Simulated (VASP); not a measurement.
Crystal: PbSe.

```
Pb Se
1.0
     0.00000    3.06065    3.06065
     3.06065    0.00000    3.06065
     3.06065    3.06065    0.00000
Pb Se
1 1
Direct
  0.00000 0.00000 0.00000
  0.50000 0.50000 0.50000
```

* Program: VASP 6.6.1
* Task: relaxation of cell and atoms
* Functional: PBE
* Potentials or basis: VASP PAW PBE potentials, release 64 (Pb_d, Se)
* Cutoff: 500 eV
* k mesh: 6 × 6 × 6
* Occupations: methfessel-paxton, width 0.01 eV
* Spin: no spin polarisation

At the start: pressure 2.4 GPa; volume 28.67 Å³/atom.

Q: Where does the relaxation end?

A: Over 3 steps the energy falls by 9.6 meV/atom and the volume is 30.02 Å³/atom (+4.7 %); space group Fm-3m (No. 225, to 0.1 Å) before and after.

The path:
```tsv
step	energy change (eV)	largest force (eV/Å)	pressure (GPa)	volume (Å³)
1	0.0000	0.0000	2.37	57.34
2	-0.0172	0.0000	-0.67	60.94
3	-0.0192	0.0000	0.00	60.03
```

Final structure:
```xyz
2
Lattice="0.0000 3.1078 3.1078 3.1078 0.0000 3.1078 3.1078 3.1078 0.0000" Properties=species:S:1:pos:R:3 pbc="T T T"
Pb    0.0000    0.0000    0.0000
Se    3.1078    3.1078    3.1078
```

The PBE cell relaxation behind this (2 atoms in its input) took 22 s of wall time on one MPI rank of Intel Xeon 8481C. Command: `mpirun -np 1 vasp_std > vasp.out`. The host was shared, so the time is rough.
